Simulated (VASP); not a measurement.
A run of VASP 6.6.1:

INCAR

```
SYSTEM = Al3Cu
PREC = Accurate
ENCUT = 600
EDIFF = 1E-6
ISMEAR = 0
SIGMA = 0.1
LREAL = .FALSE.
LASPH = .TRUE.
NELM = 120
ALGO = Normal
ISIF = 2
LWAVE = .FALSE.
LCHARG = .FALSE.
GGA = PS
NBANDS = 18
GGA_COMPAT = .FALSE.
```

KPOINTS

```
regular mesh
0
G
  5 5 5
  0 0 0
```

The input POSCAR:

```
Al3Cu
1.0
    3.8835085563      0.0000000000      0.0000000000
    0.0000000000      3.8835085563      0.0000000000
    0.0000000000      0.0000000000      3.8835085563
Cu Al
1 3
Direct
    0.0000000000      0.0000000000      0.0000000000
    0.0000000000      0.5000000000      0.5000000000
    0.5000000000      0.0000000000      0.5000000000
    0.5000000000      0.5000000000      0.0000000000
```

Potentials or basis: VASP PAW PBE potentials, release 64 (Cu, Al).

Launch:

```bash
$ cat potpaw_PBE.64/Cu/POTCAR potpaw_PBE.64/Al/POTCAR > POTCAR
$ mpirun -np 1 vasp_std > vasp.out
```

Hardware: 1 thread of Intel Xeon 8481C, with other jobs on the host.

Estimate the wall time of this run.

Wall time 15 s on 1 thread of Intel Xeon 8481C, with other jobs on the host, peak memory 0.17 GiB. Counts: scf iterations 16, k points 10.
